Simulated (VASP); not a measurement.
# Zn4O (P-3m1) in VASP: a series of runs

The runs below take Zn4O through single point, relaxation of cell and atoms, with PBE.

All numbers are computed with VASP 6.6.1; they aren't measurements. Logs are shortened: lines on timing, memory, paths and dates and some standing lists are left out, and cuts for length are marked.

## 1. The cell of the first run

Symmetry: P-3m1, No. 164, trigonal system. Conventional cell: a = 3.001 Å, b = 3.001 Å, c = 8.684 Å, α = 90.00°, β = 90.00°, γ = 120.00°. Zn (site symmetry 3m) has 3 O at 2.17 Å and 12 Zn at 2.67 to 3.14 Å within 3.2 Å. Zn (site symmetry 3m) has 12 Zn at 2.64 to 3.00 Å within 3.5 Å. Within 3.1 Å of O (site symmetry -3m) lie 6 Zn at 2.17 Å and 6 O at 3.00 Å.

## 2. Single point, PBE

Contents of INCAR:

```
PREC     = Accurate       # precision mode
ENCUT    = 520            # plane-wave cutoff, eV
EDIFF    = 1E-7           # SCF threshold, eV
ISMEAR   = 0              # smearing method
SIGMA    = 0.2            # smearing width, eV
LREAL    = F              # projectors in reciprocal space
LASPH    = T              # aspherical terms in the spheres
NELM     = 60             # most SCF steps
ALGO     = Normal         # electronic algorithm
ISIF     = 2              # what is computed and relaxed
LWAVE    = F              # write WAVECAR
LCHARG   = F              # write CHGCAR
GGA      = PE             # functional
NBANDS   = 35             # bands
```

Contents of KPOINTS:

```
regular mesh
0
Gamma
  6 6 2
```

Contents of POSCAR:

```
Zn4O
1.0
    3.0008333038      0.0000000000      0.0000000000
   -1.5004166519      2.5987978736      0.0000000000
    0.0000000000      0.0000000000      8.6838241688
Zn O
4 1
Direct
    0.6666666667      0.3333333333      0.8488941950
    0.3333333333      0.6666666667      0.1511058050
    0.3333333333      0.6666666667      0.6145616216
    0.6666666667      0.3333333333      0.3854383784
    0.0000000000      0.0000000000      0.0000000000
```

Potentials or basis: VASP PAW PBE potentials, release 64 (Zn, O).

Launch:

```sh
$ cat potpaw_PBE.64/Zn/POTCAR potpaw_PBE.64/O/POTCAR > POTCAR
$ mpirun -np 1 vasp_std > vasp.out
```

OUTCAR:

```text
PREC = Accurate
   ENCUT = 520
   EDIFF = 1E-7
   ISMEAR = 0
   LREAL = F
   LASPH = T
   NELM = 60
   ISIF = 2
   GGA = PE

 ion  position               nearest neighbor table
   1  0.667  0.333  0.849-   5 2.17   5 2.17   5 2.17   3 2.67   3 2.67   3 2.67
   2  0.333  0.667  0.151-   5 2.17   5 2.17   5 2.17   4 2.67   4 2.67   4 2.67
   3  0.333  0.667  0.615-   4 2.64   4 2.64   4 2.64   1 2.67   1 2.67   1 2.67
   4  0.667  0.333  0.385-   3 2.64   3 2.64   3 2.64   2 2.67   2 2.67   2 2.67
   5  0.000  0.000  0.000-   1 2.17   2 2.17   2 2.17   1 2.17   1 2.17   2 2.17

  LATTYP: Found a hexagonal cell.
 ALAT       =     3.0008333038
 C/A-ratio  =     2.8938042502

  Lattice vectors:

 A1 = (   3.0008333038,   0.0000000000,   0.0000000000)
 A2 = (  -1.5004166519,   2.5987978736,   0.0000000000)
 A3 = (   0.0000000000,   0.0000000000,   8.6838241688)

Analysis of symmetry for initial positions (statically):
=====================================================================
 Subroutine PRICEL returns:
 Original cell was already a primitive cell.

 Routine SETGRP: Setting up the symmetry group for a
 hexagonal supercell.

 Subroutine GETGRP returns: Found 12 space group operations
 (whereof 12 operations were pure point group operations)
 out of a pool of 24 trial point group operations.

The static configuration has the point symmetry D_3d.

Analysis of symmetry for dynamics (positions and initial velocities):
=====================================================================
 Subroutine PRICEL returns:
 Original cell was already a primitive cell.

 Routine SETGRP: Setting up the symmetry group for a
 hexagonal supercell.

 Subroutine GETGRP returns: Found 12 space group operations
 (whereof 12 operations were pure point group operations)
 out of a pool of 24 trial point group operations.

The dynamic configuration has the point symmetry D_3d.

 Subroutine INISYM returns: Found 12 space group operations
 (whereof 12 operations are pure point group operations),
 and found     1 'primitive' translations

----------------------------------------------------------------------------------------

                                     Primitive cell

  volume of cell :      67.7213

  direct lattice vectors                    reciprocal lattice vectors
     3.000833304  0.000000000  0.000000000     0.333240770  0.192396648  0.000000000
    -1.500416652  2.598797874  0.000000000     0.000000000  0.384793296  0.000000000
     0.000000000  0.000000000  8.683824169     0.000000000  0.000000000  0.115156638

  length of vectors
     3.000833304  3.000833304  8.683824169     0.384793296  0.384793296  0.115156638

  position of ions in fractional coordinates (direct lattice)
     0.666666667  0.333333333  0.848894195
     0.333333333  0.666666667  0.151105805
     0.333333333  0.666666667  0.614561622
     0.666666667  0.333333333  0.385438378
     0.000000000  0.000000000  0.000000000

  ion indices of the primitive-cell ions
   primitive index   ion index
                 1           1
                 2           2
                 3           3
                 4           4
                 5           5

----------------------------------------------------------------------------------------

 KPOINTS: regular mesh

Automatic generation of k-mesh.
 Grid dimensions read from file:
 generate k-points for:    6    6    2

 Generating k-lattice:

  Cartesian coordinates                     Fractional coordinates (reciprocal lattice)
     0.055540128  0.032066108  0.000000000     0.166666667  0.000000000  0.000000000
     0.000000000  0.064132216  0.000000000     0.000000000  0.166666667  0.000000000
     0.000000000  0.000000000  0.057578319     0.000000000  0.000000000  0.500000000

  Length of vectors
     0.064132216  0.064132216  0.057578319

  Shift w.r.t. Gamma in fractional coordinates (k-lattice)
     0.000000000  0.000000000  0.000000000

 Subroutine IBZKPT returns following result:
 ===========================================

 Found     14 irreducible k-points:

 Following reciprocal coordinates:
            Coordinates               Weight
  0.000000  0.000000  0.000000      1.000000
  0.166667 -0.000000  0.000000      6.000000
  0.333333  0.000000  0.000000      6.000000
  0.500000  0.000000  0.000000      3.000000
  0.166667  0.166667  0.000000      6.000000
  0.333333  0.166667  0.000000     12.000000
  0.333333  0.333333  0.000000      2.000000
  0.000000  0.000000  0.500000      1.000000
  0.166667 -0.000000  0.500000      6.000000
  0.333333  0.000000  0.500000      6.000000
  0.500000  0.000000  0.500000      3.000000
  0.166667  0.166667  0.500000      6.000000
  0.333333  0.166667  0.500000     12.000000
  0.333333  0.333333  0.500000      2.000000
   k-points           NKPTS =     14   k-points in BZ     NKDIM =     14   number of bands    NBANDS=     35
   number of dos      NEDOS =    301   number of ions     NIONS =      5
   total plane-waves  NPLWV =  40320
   dimension x,y,z NGX =    24 NGY =   24 NGZ =   70
   dimension x,y,z NGXF=    48 NGYF=   48 NGZF=  140
   ions per type =               4   1
   NGX,Y,Z   is equivalent  to a cutoff of  13.30, 13.30, 13.40 a.u.
   NGXF,Y,Z  is equivalent  to a cutoff of  26.59, 26.59, 26.80 a.u.
 SYSTEM =  unknown system
   PREC   = accura    normal or accurate (medium, high low for compatibility)
   ISTART =      0    job   : 0-new  1-cont  2-samecut
   ICHARG =      2    charge: 1-file 2-atom 10-const
   ISPIN  =      1    spin polarized calculation?
   LNONCOLLINEAR =      F non collinear calculations
   LSORBIT =      F    spin-orbit coupling
   LASPH  =      T    aspherical Exc in radial PAW
   ENCUT  =  520.0 eV  38.22 Ry    6.18 a.u.   5.58  5.58 16.15*2*pi/ulx,y,z
   NELM   =     60;   NELMIN=  2; NELMDL= -5     # of ELM steps
   EDIFF  = 0.1E-06   stopping-criterion for ELM
   LREAL  =      F    real-space projection
   EDIFFG = 0.1E-05   stopping-criterion for IOM
   NSW    =      0    number of steps for IOM
   IBRION =     -1    ionic relax: 0-MD 1-quasi-New 2-CG
   NFREE  =      0    steps in history (QN), initial steepest desc. (CG)
   ISIF   =      2    stress and relaxation
   ISYM   =      2    0-nonsym 1-usesym 2-fastsym
   POTIM  = 0.5000    time-step for ionic-motion
   TEBEG  =    0.0;   TEEND  =   0.0 temperature during run
   PSTRESS=    0.0 pullay stress
   NELECT =      54.0000    total number of electrons
   NUPDOWN=      -1.0000    fix difference up-down
   EMIN   =  10.00;   EMAX   =-10.00  energy-range for DOS
   EFERMI =   0.00;   METHOD = LEGACY
   ISMEAR =     0;   SIGMA  =   0.20  broadening in eV -4-tet -1-fermi 0-gaus
   EFERMI_NEDOS =   21; number of points for ismear=-14 and -15
   IALGO  =     38    algorithm
   IMIX   =      4    mixing-type and parameters
     AMIX     =   0.40;   BMIX     =  1.00
     AMIX_MAG =   1.60;   BMIX_MAG =  1.00
  volume/ion in A,a.u.               =      13.54        91.40
  Fermi-wavevector in a.u.,A,eV,Ry     =   1.518090  2.868775 31.355964  2.304598
  Thomas-Fermi vector in A             =   2.627258
   LORBIT       =      0    0 simple, 1 ext, 2 COOP (PROOUT), +10 PAW based schemes
   GGA     = PE    functional components
   LHFCALC =     F    Hartree Fock is set to
   AEXX    =    0.0000 exact exchange contribution
   IVDW    =     0    specifies the selected vdW correction
   LEPSILON=     F    determine dielectric tensor
   LRPA    =     F    only Hartree local field effects (RPA)
 non-spin polarized calculation
 Gauss-broadening in eV      SIGMA  =   0.20
  energy-cutoff  :      520.00
  volume of cell :       67.72
 maximum number of plane-waves:      1868
 NGX is ok and might be reduce to    24

 number of electron      54.0000016 magnetization

 Free energy of the ion-electron system (eV)
  ---------------------------------------------------
  ext. energy  EPLUGINS =         0.00000000
  ---------------------------------------------------
  free energy    TOTEN  =       -11.39233529 eV

  energy without entropy =      -11.36897162  energy(sigma->0) =      -11.38065345

 E-fermi :   3.0613     XC(G=0): -11.5752

 val. band max:        2.9156109487   @ k =   0.3333   0.0000   0.5000
 cond. band min:       3.1491633811   @ k =   0.0000   0.0000   0.5000
 fundamental gap:      0.2335524324
 Fermi energy:         3.0612688951

 k-point     1 :       0.0000    0.0000    0.0000
  band No.  band energies     occupation
      1     -16.4584      2.00000
      2      -6.1244      2.00000
      3      -5.8260      2.00000
      4      -4.8167      2.00000
      5      -4.4305      2.00000
      6      -4.4305      2.00000
[... 27 lines left out ...]
     34      16.4092      0.00000
     35      16.4095      0.00000

 k-point     2 :       0.1667   -0.0000    0.0000
  band No.  band energies     occupation
      1     -16.2678      2.00000
      2      -5.6375      2.00000
      3      -5.3837      2.00000
      4      -4.6747      2.00000
      5      -4.4860      2.00000
      6      -4.3698      2.00000
[... 27 lines left out ...]
     34      13.7960      0.00000
     35      14.2551      0.00000

 k-point     3 :       0.3333    0.0000    0.0000
  band No.  band energies     occupation
      1     -15.8553      2.00000
      2      -5.1758      2.00000
      3      -4.8149      2.00000
      4      -4.7489      2.00000
      5      -4.6514      2.00000
      6      -4.5391      2.00000
[... 27 lines left out ...]
     34      12.1031      0.00000
     35      12.2391      0.00000
[... 343 lines left out ...]
 k-point    13 :       0.3333    0.1667    0.5000
  band No.  band energies     occupation
      1     -15.6351      2.00000
      2      -5.0838      2.00000
      3      -4.7547      2.00000
      4      -4.7020      2.00000
      5      -4.6198      2.00000
      6      -4.5168      2.00000
[... 27 lines left out ...]
     34      10.4734      0.00000
     35      11.0121      0.00000

 k-point    14 :       0.3333    0.3333    0.5000
  band No.  band energies     occupation
      1     -15.5242      2.00000
      2      -4.8130      2.00000
      3      -4.8130      2.00000
      4      -4.6878      2.00000
      5      -4.5567      2.00000
      6      -4.5567      2.00000
[... 27 lines left out ...]
     34      10.2145      0.00000
     35      10.2145      0.00000

------------------------ aborting loop because EDIFF is reached ----------------------------------------

  FORCE on cell =-STRESS in cart. coord.  units (eV):
  Direction    XX          YY          ZZ          XY          YZ          ZX
  --------------------------------------------------------------------------------------
  -------------------------------------------------------------------------------------
  Total        0.3399030      0.3399030      0.2303109      0.0000000      0.0000000     -0.0000000
  in kB        8.0415578      8.0415578      5.4487857      0.0000000      0.0000000     -0.0000000
  external PRESSURE =       7.1773004 kB  Pullay stress =       0.0000000 kB

 VOLUME and BASIS-vectors are now :
 -----------------------------------------------------------------------------
  energy-cutoff  :      520.00
  volume of cell :       67.72
      direct lattice vectors                 reciprocal lattice vectors
     3.000833304  0.000000000  0.000000000     0.333240770  0.192396648  0.000000000
    -1.500416652  2.598797874  0.000000000     0.000000000  0.384793296  0.000000000
     0.000000000  0.000000000  8.683824169     0.000000000  0.000000000  0.115156638

 POSITION                                       TOTAL-FORCE (eV/Angst)
 -----------------------------------------------------------------------------------
      1.50042      0.86627      7.37165         0.000000      0.000000     -0.080354
     -0.00000      1.73253      1.31218        -0.000000     -0.000000      0.080354
     -0.00000      1.73253      5.33675         0.000000      0.000000      0.003164
      1.50042      0.86627      3.34708        -0.000000     -0.000000     -0.003164
      0.00000      0.00000      0.00000        -0.000000      0.000000     -0.000000
 -----------------------------------------------------------------------------------
    total drift:                                0.000000     -0.000000      0.000000

  FREE ENERGIE OF THE ION-ELECTRON SYSTEM (eV)
  ---------------------------------------------------
  free  energy   TOTEN  =       -11.3923352855 eV

  energy  without entropy=      -11.3689716168  energy(sigma->0) =      -11.38065345
```

It took 46 s on 1 thread of AMD EPYC 7R13 (Zen 3), shared host; peak memory 0.16 GiB.

What came out:

```yaml
Free_energy: -11.3923 eV
Pressure: 0.7 GPa
Largest_force: 0.080 eV/Å
Band_gap_on_the_k_mesh: zero (bands 27 and 28 overlap by 0.72 eV)
```

Forces in eV/Å, atoms in the order of the input:
```
Zn   0.000  0.000 -0.080
Zn   0.000  0.000  0.080
Zn   0.000  0.000  0.003
Zn   0.000  0.000 -0.003
O    0.000  0.000  0.000
```

Levels at points of the mesh, in eV from the Fermi level:
```csv
k point,band 24,band 25,band 26,band 27,band 28,band 29,band 30,band 31
"(0.00, 0.00, 0.00)",-4.27,-3.96,-2.34,-2.34,2.20,3.24,10.29,11.34
"(0.50, 0.00, 0.00)",-3.02,-2.88,-2.85,-1.64,0.54,1.96,2.00,4.97
"(0.00, 0.00, 0.50)",-5.80,-2.34,-2.34,-1.88,0.09,6.12,6.76,12.03
"(0.50, 0.00, 0.50)",-3.08,-3.02,-2.42,-0.81,-0.61,0.85,3.87,4.65
```

Caveat: the k points lie up to 0.40 Å⁻¹ apart, too coarse for converged energies and pressures of a metal; semilocal functionals underestimate gaps, and a narrow one can read as zero.

(Continued in part 2 of 2.)

The gap in the log of VASP goes by the Fermi energy; the results here count the filled bands.